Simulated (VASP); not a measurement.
# Re (P6_3/mmc) in VASP: single point with PBEsol+D4

Aim: the single point of Re with PBEsol+D4.

Program: VASP 6.6.1. These are calculated values, not measurements. Logs are shortened: lines on timing, memory, paths and dates and some standing lists are left out, and cuts for length are marked.

**1. The cell of the first run**

It takes space group P6_3/mmc (No. 194, hexagonal). The conventional cell has a = 2.741 Å, b = 2.741 Å, c = 4.428 Å, α = 90.00°, β = 90.00°, γ = 120.00°. Within 3.6 Å of Re (site symmetry -6m2) lie 12 Re at 2.72 to 2.74 Å.

**2. Single point, PBEsol+D4**

Contents of INCAR:

```
PREC     = Accurate       # precision mode
ENCUT    = 600            # plane-wave cutoff, eV
EDIFF    = 1E-6           # SCF threshold, eV
ISMEAR   = 0              # smearing method
SIGMA    = 0.1            # smearing width, eV
LREAL    = F              # projectors in reciprocal space
LASPH    = T              # aspherical terms in the spheres
NELM     = 120            # most SCF steps
ALGO     = Normal         # electronic algorithm
ISIF     = 2              # what is computed and relaxed
LWAVE    = F              # write WAVECAR
LCHARG   = F              # write CHGCAR
GGA      = PS             # functional
IVDW     = 13             # dispersion correction
NBANDS   = 14             # bands
GGA_COMPAT= F
```

Contents of KPOINTS:

```
Automatic mesh
0
Gamma
  18 18 10
```

Contents of POSCAR:

```
Re
1.0
    2.7408043537      0.0000000000      0.0000000000
   -1.3704021768      2.3736061971      0.0000000000
    0.0000000000      0.0000000000      4.4278531729
Re
2
Direct
    0.3333333333      0.6666666667      0.2500000000
    0.6666666667      0.3333333333      0.7500000000
```

Potentials or basis: VASP PAW PBE potentials, release 64 (Re).

Launch:

```sh
$ cat potpaw_PBE.64/Re/POTCAR > POTCAR
$ mpirun -np 1 vasp_std > vasp.out
```

OUTCAR:

```text
PREC = Accurate
   ENCUT = 600
   EDIFF = 1E-6
   ISMEAR = 0
   LREAL = F
   LASPH = T
   NELM = 120
   ISIF = 2
   GGA = PS
   IVDW = 13

 ion  position               nearest neighbor table
   1  0.333  0.667  0.250-   2 2.72   2 2.72   2 2.72   2 2.72   2 2.72   2 2.72
   2  0.667  0.333  0.750-   1 2.72   1 2.72   1 2.72   1 2.72   1 2.72   1 2.72

  LATTYP: Found a hexagonal cell.
 ALAT       =     2.7408043537
 C/A-ratio  =     1.6155305529

  Lattice vectors:

 A1 = (   2.7408043537,   0.0000000000,   0.0000000000)
 A2 = (  -1.3704021768,   2.3736061971,   0.0000000000)
 A3 = (   0.0000000000,   0.0000000000,   4.4278531729)

Analysis of symmetry for initial positions (statically):
=====================================================================
 Subroutine PRICEL returns:
 Original cell was already a primitive cell.

 Routine SETGRP: Setting up the symmetry group for a
 hexagonal supercell.

 Subroutine GETGRP returns: Found 24 space group operations
 (whereof 12 operations were pure point group operations)
 out of a pool of 24 trial point group operations.

The static configuration has the point symmetry D_3d.
 The point group associated with its full space group is D_6h.

Analysis of symmetry for dynamics (positions and initial velocities):
=====================================================================
 Subroutine PRICEL returns:
 Original cell was already a primitive cell.

 Routine SETGRP: Setting up the symmetry group for a
 hexagonal supercell.

 Subroutine GETGRP returns: Found 24 space group operations
 (whereof 12 operations were pure point group operations)
 out of a pool of 24 trial point group operations.

The dynamic configuration has the point symmetry D_3d.
 The point group associated with its full space group is D_6h.

 Subroutine INISYM returns: Found 24 space group operations
 (whereof 12 operations are pure point group operations),
 and found     1 'primitive' translations

----------------------------------------------------------------------------------------

                                     Primitive cell

  volume of cell :      28.8058

  direct lattice vectors                    reciprocal lattice vectors
     2.740804354  0.000000000  0.000000000     0.364856396  0.210649939  0.000000000
    -1.370402177  2.373606197  0.000000000     0.000000000  0.421299877  0.000000000
     0.000000000  0.000000000  4.427853173     0.000000000  0.000000000  0.225843080

  length of vectors
     2.740804354  2.740804354  4.427853173     0.421299877  0.421299877  0.225843080

  position of ions in fractional coordinates (direct lattice)
     0.333333333  0.666666667  0.250000000
     0.666666667  0.333333333  0.750000000

  ion indices of the primitive-cell ions
   primitive index   ion index
                 1           1
                 2           2

----------------------------------------------------------------------------------------

 KPOINTS: Automatic mesh

Automatic generation of k-mesh.
 Grid dimensions read from file:
 generate k-points for:   18   18   10

 Generating k-lattice:

  Cartesian coordinates                     Fractional coordinates (reciprocal lattice)
     0.020269800  0.011702774  0.000000000     0.055555556  0.000000000  0.000000000
     0.000000000  0.023405549  0.000000000     0.000000000  0.055555556  0.000000000
     0.000000000  0.000000000  0.022584308     0.000000000  0.000000000  0.100000000

  Length of vectors
     0.023405549  0.023405549  0.022584308

  Shift w.r.t. Gamma in fractional coordinates (k-lattice)
     0.000000000  0.000000000  0.000000000

 Subroutine IBZKPT returns following result:
 ===========================================

 Found    222 irreducible k-points:

 Following reciprocal coordinates:
            Coordinates               Weight
  0.000000  0.000000  0.000000      1.000000
  0.055556  0.000000  0.000000      6.000000
  0.111111  0.000000  0.000000      6.000000
  0.166667 -0.000000  0.000000      6.000000
  0.222222 -0.000000  0.000000      6.000000
  0.277778  0.000000  0.000000      6.000000
[... 16 lines left out ...]
  0.333333  0.111111  0.000000     12.000000
  0.388889  0.111111  0.000000     12.000000
 [... further k-points ...]
   k-points           NKPTS =    222   k-points in BZ     NKDIM =    222   number of bands    NBANDS=     14
   number of dos      NEDOS =    301   number of ions     NIONS =      2
   total plane-waves  NPLWV =  20736
   dimension x,y,z NGX =    24 NGY =   24 NGZ =   36
   dimension x,y,z NGXF=    48 NGYF=   48 NGZF=   72
   ions per type =               2
   NGX,Y,Z   is equivalent  to a cutoff of  14.56, 14.56, 13.52 a.u.
   NGXF,Y,Z  is equivalent  to a cutoff of  29.11, 29.11, 27.03 a.u.
 SYSTEM =  unknown system
   PREC   = accura    normal or accurate (medium, high low for compatibility)
   ISTART =      0    job   : 0-new  1-cont  2-samecut
   ICHARG =      2    charge: 1-file 2-atom 10-const
   ISPIN  =      1    spin polarized calculation?
   LNONCOLLINEAR =      F non collinear calculations
   LSORBIT =      F    spin-orbit coupling
   LASPH  =      T    aspherical Exc in radial PAW
   ENCUT  =  600.0 eV  44.10 Ry    6.64 a.u.   5.47  5.47  8.84*2*pi/ulx,y,z
   NELM   =    120;   NELMIN=  2; NELMDL= -5     # of ELM steps
   EDIFF  = 0.1E-05   stopping-criterion for ELM
   LREAL  =      F    real-space projection
   EDIFFG = 0.1E-04   stopping-criterion for IOM
   NSW    =      0    number of steps for IOM
   IBRION =     -1    ionic relax: 0-MD 1-quasi-New 2-CG
   NFREE  =      0    steps in history (QN), initial steepest desc. (CG)
   ISIF   =      2    stress and relaxation
   ISYM   =      2    0-nonsym 1-usesym 2-fastsym
   POTIM  = 0.5000    time-step for ionic-motion
   TEBEG  =    0.0;   TEEND  =   0.0 temperature during run
   PSTRESS=    0.0 pullay stress
   NELECT =      14.0000    total number of electrons
   NUPDOWN=      -1.0000    fix difference up-down
   EMIN   =  10.00;   EMAX   =-10.00  energy-range for DOS
   EFERMI =   0.00;   METHOD = LEGACY
   ISMEAR =     0;   SIGMA  =   0.10  broadening in eV -4-tet -1-fermi 0-gaus
   EFERMI_NEDOS =   21; number of points for ismear=-14 and -15
   IALGO  =     38    algorithm
   IMIX   =      4    mixing-type and parameters
     AMIX     =   0.40;   BMIX     =  1.00
     AMIX_MAG =   1.60;   BMIX_MAG =  1.00
  volume/ion in A,a.u.               =      14.40        97.20
  Fermi-wavevector in a.u.,A,eV,Ry     =   1.287135  2.432333 22.541007  1.656717
  Thomas-Fermi vector in A             =   2.419168
   LORBIT       =      0    0 simple, 1 ext, 2 COOP (PROOUT), +10 PAW based schemes
   GGA     = PS    functional components
   LHFCALC =     F    Hartree Fock is set to
   AEXX    =    0.0000 exact exchange contribution
   IVDW    =    13    specifies the selected vdW correction
   LEPSILON=     F    determine dielectric tensor
   LRPA    =     F    only Hartree local field effects (RPA)
 non-spin polarized calculation
 Gauss-broadening in eV      SIGMA  =   0.10
  energy-cutoff  :      600.00
  volume of cell :       28.81
 maximum number of plane-waves:       989
 NGX is ok and might be reduce to    24

 number of electron      14.0000000 magnetization

 Free energy of the ion-electron system (eV)
  ---------------------------------------------------
  ext. energy  EPLUGINS =         0.00000000
  ---------------------------------------------------
  free energy    TOTEN  =       -26.73779574 eV

  energy without entropy =      -26.72976084  energy(sigma->0) =      -26.73377829

 E-fermi :   7.9677     XC(G=0): -13.9364

 val. band max:        7.9613875898   @ k =   0.3889   0.2222   0.3000
 cond. band min:       7.9696351702   @ k =   0.2778   0.0000   0.5000
 fundamental gap:      0.0082475804
 Fermi energy:         7.9676770003

 k-point     1 :       0.0000    0.0000    0.0000
  band No.  band energies     occupation
      1      -2.0626      2.00000
      2       1.1821      2.00000
      3       6.3396      2.00000
      4       6.3411      2.00000
      5       6.3411      2.00000
      6       7.2092      2.00000
      7       7.2092      2.00000
      8       8.1745      0.00345
      9       8.1745      0.00345
     10       8.6388      0.00000
     11      11.4541      0.00000
     12      11.4541      0.00000
     13      18.2649      0.00000
     14      22.1855      0.00000

 k-point     2 :       0.0556    0.0000    0.0000
  band No.  band energies     occupation
      1      -1.9322      2.00000
      2       1.3054      2.00000
      3       5.9622      2.00000
      4       6.4610      2.00000
      5       6.6740      2.00000
      6       7.1138      2.00000
      7       7.3226      2.00000
      8       7.9122      1.56770
      9       8.0710      0.14398
     10       8.3004      0.00000
     11      11.5255      0.00000
     12      12.0592      0.00000
     13      18.2629      0.00000
     14      22.4797      0.00000

 k-point     3 :       0.1111    0.0000    0.0000
  band No.  band energies     occupation
      1      -1.5526      2.00000
      2       1.6519      2.00000
      3       5.5210      2.00000
      4       6.8004      2.00000
      5       6.8164      2.00000
      6       6.9718      2.00000
      7       7.0960      2.00000
      8       7.6582      1.99999
      9       7.7996      1.98255
     10       8.0408      0.30077
     11      11.7035      0.00000
     12      13.2849      0.00000
     13      18.2232      0.00000
     14      23.2950      0.00000
[... 324 lines left out ...]
 k-point    23 :       0.3333    0.1111    0.0000
  band No.  band energies     occupation
      1       2.0686      2.00000
      2       2.5288      2.00000
      3       2.9632      2.00000
      4       5.2182      2.00000
      5       5.8502      2.00000
      6       6.8006      2.00000
      7       6.9908      2.00000
      8      10.3248      0.00000
      9      11.4113      0.00000
     10      12.1933      0.00000
     11      12.7874      0.00000
     12      17.7589      0.00000
     13      18.4006      0.00000
     14      20.4721      0.00000

 k-point    24 :       0.3889    0.1111    0.0000
  band No.  band energies     occupation
      1       2.2516      2.00000
      2       2.3819      2.00000
      3       2.6853      2.00000
      4       5.6587      2.00000
      5       5.8215      2.00000
      6       6.5661      2.00000
      7       7.3385      2.00000
      8      11.2921      0.00000
      9      11.9146      0.00000
     10      12.2138      0.00000
     11      13.8153      0.00000
     12      16.6384      0.00000
     13      18.3916      0.00000
     14      19.4308      0.00000

 [... further k-points ...]

------------------------ aborting loop because EDIFF is reached ----------------------------------------

  DFT-D4 for vdW energy calculation

  Edisp (eV):   -0.83901

  FORCE on cell =-STRESS in cart. coord.  units (eV):
  Direction    XX          YY          ZZ          XY          YZ          ZX
  --------------------------------------------------------------------------------------
  -------------------------------------------------------------------------------------
  Total       0.03753     0.03753     0.01883     0.00000     0.00000     0.00000
  in kB       2.08715     2.08715     1.04740     0.00000     0.00000     0.00000
  external pressure =        1.74 kB  Pullay stress =        0.00 kB

 VOLUME and BASIS-vectors are now :
 -----------------------------------------------------------------------------
  energy-cutoff  :      600.00
  volume of cell :       28.81
      direct lattice vectors                 reciprocal lattice vectors
     2.740804354  0.000000000  0.000000000     0.364856396  0.210649939  0.000000000
    -1.370402177  2.373606197  0.000000000     0.000000000  0.421299877  0.000000000
     0.000000000  0.000000000  4.427853173     0.000000000  0.000000000  0.225843080

 POSITION                                       TOTAL-FORCE (eV/Angst)
 -----------------------------------------------------------------------------------
     -0.00000      1.58240      1.10696        -0.000000      0.000000      0.000000
      1.37040      0.79120      3.32089         0.000000     -0.000000      0.000000
 -----------------------------------------------------------------------------------
    total drift:                                0.000000     -0.000000     -0.000000

  FREE ENERGIE OF THE ION-ELECTRON SYSTEM (eV)
  ---------------------------------------------------
  free  energy   TOTEN  =       -27.5768099518 eV

  energy  without entropy=      -27.5687750525  energy(sigma->0) =      -27.57279250
```

Wall time 1.7 min (1 thread of Intel Xeon 8481C, shared host); peak memory 0.23 GiB.

What came out:

```yaml
Free_energy: -27.5768 eV
Pressure: 0.2 GPa
Band_gap_on_the_k_mesh: zero (bands 7 and 8 overlap by 3.30 eV)
Dispersion_energy_per_atom: -0.420 eV
```

Stress tensor (GPa, compression positive):
```
0.21 0.00 0.00
0.00 0.21 0.00
0.00 0.00 0.10
```

Caveat: the PAW data sets were made with another functional, which shifts forces and pressure a little; spin-orbit coupling is left out, which moves the levels of the heavy elements.
